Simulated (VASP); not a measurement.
Ag: single point with PBE

Crystal: Ag.

```xyz
3
Lattice="7.1541 0.0000 0.0000 0.0000 8.7686 0.0000 2.3847 1.4614 0.8504" Properties=species:S:1:pos:R:3 pbc="T T T"
Ag    0.0000    5.8458    0.0000
Ag    0.0000    2.9229    0.0000
Ag    0.0000    0.0000    0.0000
```

```json
{
 "Program": "VASP 6.6.1",
 "Task": "single point",
 "Functional": "PBE",
 "Potentials or basis": "VASP PAW PBE potentials, release 64 (Ag)",
 "Cutoff": "500 eV",
 "k mesh": "5 × 4 × 39",
 "Occupations": "gaussian, width 0.1 eV",
 "Spin": "no spin polarisation",
 "Dipole correction": "no",
 "Further INCAR settings": "ALGO = Normal; EDIFF = 1e-06; NBANDS = 24"
}
```

```yaml
Pressure: 0.2 GPa
Band_gap_on_the_k_mesh: zero (an odd number of electrons rules out a gap without spin polarisation)
```

Stress tensor (GPa, compression positive):
```
 0.37  0.08  0.26
 0.08  0.94  0.08
 0.26  0.08 -0.58
```

Levels at points of the mesh, in eV from the Fermi level:
```tsv
k point	band 12	band 13	band 14	band 15	band 16	band 17	band 18	band 19	band 20	band 21
(0.00, 0.00, 0.00)	-3.73	-3.72	-3.70	-3.23	-3.23	2.95	2.95	5.64	5.64	7.26
(0.00, 0.50, 0.00)	-4.03	-3.00	-2.92	-2.92	-2.79	-2.77	1.66	6.44	10.32	10.52
```

Run time: 19 min on 1 thread of Oxide Virtual Turin-like Processor, with other jobs on the host, peak memory 0.5 GiB.
